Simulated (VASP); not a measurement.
# Os: single point with LDA

The system is Os.

```
Os
1.0
     0.00000    2.64424    2.64424
     2.64424    0.00000    2.64424
     2.64424    2.64424    0.00000
Os
2
Direct
  0.00000 0.00000 0.00000
  0.25000 0.25000 0.25000
```

This isn't the form of Os at room conditions, which is hcp.

| Property | Result |
| --- | --- |
| Program | VASP 6.6.1 |
| Task | single point |
| Functional | LDA |
| Potentials or basis | VASP PAW LDA potentials, release 64 (Os) |
| Cutoff | 520 eV |
| k mesh | 15 × 15 × 15 |
| Occupations | gaussian, width 0.05 eV |
| Spin | no spin polarisation |

```yaml
Pressure: 27.3 GPa
Band_gap_on_the_k_mesh: zero (bands 8 and 9 overlap by 1.25 eV)
```

Levels at points of the mesh, in eV from the Fermi level:
| k point | band 5 | band 6 | band 7 | band 8 | band 9 | band 10 | band 11 | band 12 |
| --- | --- | --- | --- | --- | --- | --- | --- | --- |
| (0.00, 0.00, 0.00) | -4.09 | -4.09 | -0.66 | -0.66 | -0.66 | 3.21 | 3.21 | 11.70 |

Wall time 49 s on 1 thread of Intel(R) Xeon(R) Platinum 8259CL CPU @ 2.50GHz (Skylake/Cascade Lake), with other jobs on the host, peak memory 0.18 GiB.

Caveat: the cell stands under pressure; spin-orbit coupling is left out, which moves the levels of the heavy elements.
